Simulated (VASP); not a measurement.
# TiB4 in VASP: notebook

Runs on TiB4. Level: PBE+D3(BJ). Tasks: single point.

All numbers are computed with VASP 6.6.1; they aren't measurements. Logs are shortened: lines on timing, memory, paths and dates and some standing lists are left out, and cuts for length are marked.

## (1) The cell of the first run

The structure is monoclinic, space group C2/m (No. 12). Conventional cell: a = 3.039 Å, b = 5.184 Å, c = 4.889 Å, α = 90.00°, β = 96.28°, γ = 90.00°. Within 3.1 Å of Ti (site symmetry 2/m) lie 12 B at 2.31 to 2.43 Å and 6 Ti at 3.00 to 3.04 Å. B (site symmetry 1) has 6 B at 1.73 to 2.53 Å and 3 Ti at 2.31 to 2.43 Å within 2.6 Å.

## (2) Single point, PBE+D3(BJ)

Input file INCAR:

```
PREC = Accurate
ENCUT = 520
EDIFF = 1E-6
ISMEAR = 0
SIGMA = 0.1
LREAL = F
LASPH = T
NELM = 80
ALGO = Normal
ISIF = 2
LWAVE = F
LCHARG = T
GGA = PE
IVDW = 12
LELF = T
LVHAR = T
NBANDS = 20
```

Input file KPOINTS:

```
regular mesh
0
Gamma
  6 6 4
```

Input file POSCAR:

```
TiB4
1.0
    1.5194068106     -2.5919255432      0.0000000000
    1.5194068106      2.5919255432      0.0000000000
   -0.5351510141      0.0000000000      4.8591972299
Ti B
1 4
Direct
    0.0000000000      0.0000000000      0.0000000000
    0.5806493677      0.2411295889      0.6716414265
    0.2411295889      0.5806493677      0.6716414265
    0.7588704111      0.4193506323      0.3283585735
    0.4193506323      0.7588704111      0.3283585735
```

Potentials or basis: VASP PAW PBE potentials, release 64 (Ti_sv, B).

Command:

```console
$ cat potpaw_PBE.64/Ti_sv/POTCAR potpaw_PBE.64/B/POTCAR > POTCAR
$ mpirun -np 1 vasp_std > vasp.out
```

OUTCAR:

```text
PREC = Accurate
   ENCUT = 520
   EDIFF = 1E-6
   ISMEAR = 0
   LREAL = F
   LASPH = T
   NELM = 80
   ISIF = 2
   GGA = PE
   IVDW = 12
 IVDW          = 12

 ion  position               nearest neighbor table
   1  0.000  0.000  0.000-   2 2.31   3 2.31   4 2.31   5 2.31   4 2.34   5 2.34   2 2.34   3 2.34
                             2 2.43   4 2.43   3 2.43   5 2.43
   2  0.581  0.241  0.672-   3 1.73   3 1.73   3 1.76   4 1.82   5 2.03   1 2.31   1 2.34   1 2.43

   3  0.241  0.581  0.672-   2 1.73   2 1.73   2 1.76   5 1.82   4 2.03   1 2.31   1 2.34   1 2.43

   4  0.759  0.419  0.328-   5 1.73   5 1.73   5 1.76   2 1.82   3 2.03   1 2.31   1 2.34   1 2.43

   5  0.419  0.759  0.328-   4 1.73   4 1.73   4 1.76   3 1.82   2 2.03   1 2.31   1 2.34   1 2.43

  LATTYP: Found a base centered monoclinic cell.
 ALAT       =     3.0388136212
 B/A-ratio  =     1.7058799033
 C/A-ratio  =     1.6087123239
 COS(beta)  =    -0.1094696928

  Lattice vectors:

 A1 = (   1.5194068106,  -2.5919255432,   0.0000000000)
 A2 = (   1.5194068106,   2.5919255432,   0.0000000000)
 A3 = (  -0.5351510141,   0.0000000000,   4.8591972299)

Analysis of symmetry for initial positions (statically):
=====================================================================
 Subroutine PRICEL returns:
 Original cell was already a primitive cell.

 Routine SETGRP: Setting up the symmetry group for a
 base centered monoclinic supercell.

 Subroutine GETGRP returns: Found  4 space group operations
 (whereof  4 operations were pure point group operations)
 out of a pool of  4 trial point group operations.

The static configuration has the point symmetry C_2h.

Analysis of symmetry for dynamics (positions and initial velocities):
=====================================================================
 Subroutine PRICEL returns:
 Original cell was already a primitive cell.

 Routine SETGRP: Setting up the symmetry group for a
 base centered monoclinic supercell.

 Subroutine GETGRP returns: Found  4 space group operations
 (whereof  4 operations were pure point group operations)
 out of a pool of  4 trial point group operations.

The dynamic configuration has the point symmetry C_2h.

 Subroutine INISYM returns: Found  4 space group operations
 (whereof  4 operations are pure point group operations),
 and found     1 'primitive' translations

----------------------------------------------------------------------------------------

[... 100 lines left out ...]
   EDIFFG = 0.1E-04   stopping-criterion for IOM
   NSW    =      0    number of steps for IOM
   IBRION =     -1    ionic relax: 0-MD 1-quasi-New 2-CG
   NFREE  =      0    steps in history (QN), initial steepest desc. (CG)
   ISIF   =      2    stress and relaxation
   ISYM   =      2    0-nonsym 1-usesym 2-fastsym
   POTIM  = 0.5000    time-step for ionic-motion
   TEBEG  =    0.0;   TEEND  =   0.0 temperature during run
   PSTRESS=    0.0 pullay stress
   NELECT =      24.0000    total number of electrons
   NUPDOWN=      -1.0000    fix difference up-down
   EMIN   =  10.00;   EMAX   =-10.00  energy-range for DOS
   EFERMI =   0.00;   METHOD = LEGACY
   ISMEAR =     0;   SIGMA  =   0.10  broadening in eV -4-tet -1-fermi 0-gaus
   EFERMI_NEDOS =   21; number of points for ismear=-14 and -15
   IALGO  =     38    algorithm
   IMIX   =      4    mixing-type and parameters
     AMIX     =   0.40;   BMIX     =  1.00
     AMIX_MAG =   1.60;   BMIX_MAG =  1.00
  volume/ion in A,a.u.               =       7.65        51.66
  Fermi-wavevector in a.u.,A,eV,Ry     =   1.401248  2.647974 26.714968  1.963495
  Thomas-Fermi vector in A             =   2.524128
   LORBIT       =      0    0 simple, 1 ext, 2 COOP (PROOUT), +10 PAW based schemes
   GGA     = PE    functional components
   LHFCALC =     F    Hartree Fock is set to
   AEXX    =    0.0000 exact exchange contribution
   IVDW    =    12    specifies the selected vdW correction
   LEPSILON=     F    determine dielectric tensor
   LRPA    =     F    only Hartree local field effects (RPA)
 non-spin polarized calculation
 Gauss-broadening in eV      SIGMA  =   0.10
  energy-cutoff  :      520.00
  volume of cell :       38.27
 maximum number of plane-waves:      1046
 NGX is ok and might be reduce to    24
   NGX = 11   NGY = 11   NGZ = 19

 number of electron      24.0000005 magnetization

 Free energy of the ion-electron system (eV)
  ---------------------------------------------------
  ext. energy  EPLUGINS =         0.00000000
  ---------------------------------------------------
  free energy    TOTEN  =       -37.14905847 eV

  energy without entropy =      -37.14530301  energy(sigma->0) =      -37.14718074

 E-fermi :   9.3701     XC(G=0): -12.6329

 val. band max:        9.3167955305   @ k =  -0.1667   0.3333   0.2500
 cond. band min:       9.3964936927   @ k =   0.1667  -0.0000   0.0000
 fundamental gap:      0.0796981622
 Fermi energy:         9.3700740334

 k-point     1 :       0.0000    0.0000    0.0000
  band No.  band energies     occupation
      1     -47.5635      2.00000
      2     -23.9439      2.00000
      3     -23.6748      2.00000
      4     -23.6151      2.00000
      5      -6.0958      2.00000
      6       0.0344      2.00000
[... 541 lines left out ...]
     19      16.8601      0.00000
     20      17.1455      0.00000

 [... further k-points ...]

------------------------ aborting loop because EDIFF is reached ----------------------------------------

 Edisp (eV)   -1.73200

 E8    (eV) :    -0.6753

  FORCE on cell =-STRESS in cart. coord.  units (eV):
  Direction    XX          YY          ZZ          XY          YZ          ZX
  --------------------------------------------------------------------------------------
  -------------------------------------------------------------------------------------
  Total       0.19570     0.02880    -0.10266     0.00000     0.00000    -0.22596
  in kB       8.19259     1.20542    -4.29764     0.00000     0.00000    -9.45907
  external pressure =        1.70 kB  Pullay stress =        0.00 kB

 VOLUME and BASIS-vectors are now :
 -----------------------------------------------------------------------------
  energy-cutoff  :      520.00
  volume of cell :       38.27
      direct lattice vectors                 reciprocal lattice vectors
     1.519406811 -2.591925543  0.000000000     0.329075792 -0.192906776  0.036241633
     1.519406811  2.591925543  0.000000000     0.329075792  0.192906776  0.036241633
    -0.535151014  0.000000000  4.859197230     0.000000000  0.000000000  0.205795310

 POSITION                                       TOTAL-FORCE (eV/Angst)
 -----------------------------------------------------------------------------------
      0.00000      0.00000      0.00000         0.000000      0.000000     -0.000000
      0.88919     -0.88001      3.26364         0.000781     -0.024787     -0.046870
      0.88919      0.88001      3.26364         0.000781      0.024787     -0.046870
      1.61448     -0.88001      1.59556        -0.000781     -0.024787      0.046870
      1.61448      0.88001      1.59556        -0.000781      0.024787      0.046870
 -----------------------------------------------------------------------------------
    total drift:                                0.000000      0.000000      0.000000

  FREE ENERGIE OF THE ION-ELECTRON SYSTEM (eV)
  ---------------------------------------------------
  free  energy   TOTEN  =       -38.8810588166 eV

  energy  without entropy=      -38.8773033548  energy(sigma->0) =      -38.87918109
```

stdout:

```text
POSCAR found type information on POSCAR TiB
 POSCAR found :  2 types and       5 ions
 scaLAPACK will be used
 LDA part: xc-table for (Slater+PW92), standard interpolation
 POSCAR, INCAR and KPOINTS ok, starting setup
 FFT: planning ... GRIDC
 FFT: planning ... GRID_SOFT
 FFT: planning ... GRID
 WAVECAR not read
 entering main loop
```

It took 70 s on 1 thread of Intel Xeon 8259CL, shared host; peak memory 0.19 GiB.

What came out:

```
Free energy                : -38.8811 eV
Pressure                   : 0.2 GPa
Largest force              : 0.053 eV/Å
Band gap on the k mesh     : zero (bands 12 and 13 overlap by 0.86 eV)
Dispersion energy per atom : -0.346 eV
```

Forces in eV/Å, atoms in the order of the input:
```
Ti   0.000  0.000  0.000
B    0.001 -0.025 -0.047
B    0.001  0.025 -0.047
B   -0.001 -0.025  0.047
B   -0.001  0.025  0.047
```

Levels at points of the mesh, in eV from the Fermi level:
| k point | band 10 | band 11 | band 12 | band 13 | band 14 | band 15 |
| --- | --- | --- | --- | --- | --- | --- |
| (0.00, 0.00, 0.00) | -1.68 | -0.15 | 0.71 | 0.81 | 0.90 | 1.60 |
| (0.50, 0.00, 0.00) | -3.93 | -3.19 | -3.12 | 0.18 | 2.76 | 3.33 |
| (0.50, 0.50, 0.00) | -4.18 | -3.94 | -3.52 | 1.07 | 2.80 | 3.03 |
| (0.00, 0.00, 0.50) | -1.70 | -1.54 | -1.41 | 0.35 | 0.66 | 1.58 |
| (0.50, 0.00, 0.50) | -3.82 | -2.26 | -1.43 | 0.87 | 2.49 | 2.76 |
| (0.50, 0.50, 0.50) | -4.10 | -3.98 | -1.75 | 2.32 | 2.35 | 2.81 |

Caveat: the k points lie up to 0.40 Å⁻¹ apart, too coarse for converged energies and pressures of a metal.

## (3) Single point, PBE+D3(BJ)

Input file INCAR:

```
  PREC = Accurate
  ENCUT = 520
  EDIFF = 1E-7
  ISMEAR = 0
  SIGMA = 0.2
  LREAL = False
  LASPH = True
  NELM = 100
  ALGO = Normal
  ISIF = 2
  LWAVE = False
  LCHARG = False
  GGA = PE
  IVDW = 12
  NBANDS = 35
```

Input file KPOINTS:

```
regular mesh
0
Gamma
  8 4 4
```

Input file POSCAR:

```
TiB4
1.0
   -1.5170813943      2.5923340001      0.0796581233
   -0.2749048985     -0.0038618725      4.8808397545
    4.5518739114      2.5906984657     -0.2448903633
Ti B
2 8
Direct
    0.9999862856     -0.0000207752     -0.0000116293
    0.5000150042      0.0000187970      0.5000083967
    0.5399075627      0.6716274070      0.1205749806
    1.0399177971      0.6716534678      0.6205491146
    1.0490789849      0.6712796612      0.2902044621
    0.5491052957      0.6712231158      0.7902016008
    0.4509192822      0.3287145789      0.2097994813
    0.9508964738      0.3287802224      0.7097985119
    0.9600888730      0.3283744772      0.3794249082
    0.4600844406      0.3283490478      0.8794501729
```

Potentials or basis: VASP PAW PBE potentials, release 64 (Ti_sv, B).

Command:

```console
$ cat potpaw_PBE.64/Ti_sv/POTCAR potpaw_PBE.64/B/POTCAR > POTCAR
$ mpirun -np 1 vasp_std > vasp.out
```

Wall time 4.9 min (1 thread of Intel Xeon 8259CL, shared host); peak memory 0.28 GiB.

Results (log left out):

```
Free energy                : -77.8022 eV
Pressure                   : 0.1 GPa
Largest force              : 0.007 eV/Å
Band gap on the k mesh     : zero (bands 24 and 25 overlap by 0.37 eV)
Dispersion energy per atom : -0.346 eV
```

Forces in eV/Å, atoms in the order of the input:
```
Ti   0.000  0.001  0.002
Ti   0.000 -0.001 -0.002
B    0.002  0.000 -0.002
B    0.003  0.001 -0.003
B   -0.005 -0.002 -0.004
B   -0.005 -0.003 -0.002
B    0.005  0.002  0.004
B    0.005  0.003  0.002
B   -0.002  0.000  0.002
B   -0.003 -0.001  0.003
```

Stress tensor (GPa, compression positive):
```
 0.18  0.03 -0.18
 0.03  0.08  0.02
-0.18  0.02  0.05
```

Levels at points of the mesh, in eV from the Fermi level:
```tsv
k point	band 21	band 22	band 23	band 24	band 25	band 26	band 27	band 28
(0.00, 0.00, 0.00)	-2.56	-1.67	-0.15	0.19	0.73	0.82	0.91	1.60
(0.50, 0.00, 0.00)	-3.85	-3.85	-1.99	-1.98	1.46	1.46	2.81	2.81
(0.00, 0.50, 0.00)	-1.69	-1.53	-1.41	-1.40	0.37	0.67	0.87	1.58
(0.50, 0.50, 0.00)	-3.46	-3.46	-0.59	-0.58	0.75	0.75	1.12	1.12
(0.00, 0.00, 0.50)	-2.16	-2.16	-0.88	-0.88	0.45	0.45	1.74	1.74
(0.50, 0.00, 0.50)	-3.92	-3.51	-3.17	-3.11	0.20	1.08	2.76	2.81
(0.00, 0.50, 0.50)	-1.73	-1.73	-1.39	-1.39	1.02	1.02	1.87	1.87
(0.50, 0.50, 0.50)	-3.81	-2.26	-1.74	-1.41	0.90	2.32	2.36	2.49
```

## (4) Single point, PBE+D3(BJ), collinear spin

Input file INCAR:

```
  PREC = Accurate
  ENCUT = 520
  EDIFF = 1E-6
  ISMEAR = 0
  SIGMA = 0.1
  LREAL = False
  LASPH = True
  NELM = 150
  ALGO = Normal
  ISIF = 2
  LWAVE = False
  LCHARG = True
  ISPIN = 2
  MAGMOM = 1 0 0 0 0
  LORBIT = 11
  LMAXMIX = 4
  GGA = PE
  IVDW = 12
  LELF = True
  LVHAR = True
  NBANDS = 24
```

Input file KPOINTS:

```
Automatic mesh
0
Gamma
  6 6 4
```

Input file POSCAR:

```
TiB4
1.0
    1.5194068106     -2.5919255432      0.0000000000
    1.5194068106      2.5919255432      0.0000000000
   -0.5351510141      0.0000000000      4.8591972299
Ti B
1 4
Direct
    0.0000000000      0.0000000000      0.0000000000
    0.5806493677      0.2411295889      0.6716414265
    0.2411295889      0.5806493677      0.6716414265
    0.7588704111      0.4193506323      0.3283585735
    0.4193506323      0.7588704111      0.3283585735
```

Command:

```console
$ cat potpaw_PBE.64/Ti_sv/POTCAR potpaw_PBE.64/B/POTCAR > POTCAR
$ mpirun -np 1 vasp_std > vasp.out
```

Run time: 1.7 min. Hardware: 1 thread of Intel Xeon 8259CL, shared host; peak memory 0.22 GiB.

Results (log left out):

```
Free energy                                           : -38.8811 eV
Pressure                                              : 0.2 GPa
Largest force                                         : 0.053 eV/Å
Band gap on the k mesh                                : zero (filled and empty bands overlap)
Net moment                                            : 0.00 μB per cell
Valence electrons inside the program's atomic spheres : Ti 10.46; B 2.03
Dispersion energy per atom                            : -0.346 eV
```

Forces on the atoms (eV/Å):
```
Ti   0.000  0.000  0.000
B    0.001 -0.025 -0.046
B    0.001  0.025 -0.046
B   -0.001 -0.025  0.046
B   -0.001  0.025  0.046
```

Stress tensor (GPa, compression positive):
```
 0.86  0.00 -0.94
 0.00  0.16  0.00
-0.94  0.00 -0.39
```

Levels at points of the mesh, in eV from the Fermi level:
Spin up:
```tsv
k point	band 10	band 11	band 12	band 13	band 14	band 15
(0.00, 0.00, 0.00)	-1.68	-0.15	0.71	0.81	0.90	1.60
(0.50, 0.00, 0.00)	-3.93	-3.19	-3.12	0.18	2.76	3.32
(0.50, 0.50, 0.00)	-4.17	-3.94	-3.52	1.07	2.80	3.03
(0.00, 0.00, 0.50)	-1.69	-1.54	-1.41	0.35	0.66	1.58
(0.50, 0.00, 0.50)	-3.82	-2.26	-1.43	0.87	2.49	2.76
(0.50, 0.50, 0.50)	-4.10	-3.98	-1.75	2.32	2.35	2.81
```
Spin down:
```csv
k point,band 8,band 9,band 10,band 11,band 12,band 13,band 14,band 15,band 16,band 17
"(0.00, 0.00, 0.00)",-2.71,-2.56,-1.68,-0.15,0.71,0.81,0.90,1.60,1.85,4.25
"(0.50, 0.00, 0.00)",-5.86,-4.49,-3.93,-3.19,-3.12,0.18,2.76,3.32,3.51,4.76
"(0.50, 0.50, 0.00)",-5.22,-4.76,-4.17,-3.94,-3.52,1.07,2.80,3.03,3.86,5.02
"(0.00, 0.00, 0.50)",-2.70,-2.10,-1.69,-1.54,-1.41,0.35,0.66,1.58,3.46,5.79
"(0.50, 0.00, 0.50)",-7.31,-5.09,-3.82,-2.26,-1.43,0.87,2.49,2.76,3.34,3.90
"(0.50, 0.50, 0.50)",-7.21,-4.81,-4.10,-3.98,-1.75,2.32,2.35,2.81,3.25,4.92
```

Caveat: the k points lie up to 0.40 Å⁻¹ apart, too coarse for converged energies and pressures of a metal.

[end of part 1 of 2]

The gap in the log of VASP goes by the Fermi energy; the results here count the filled bands.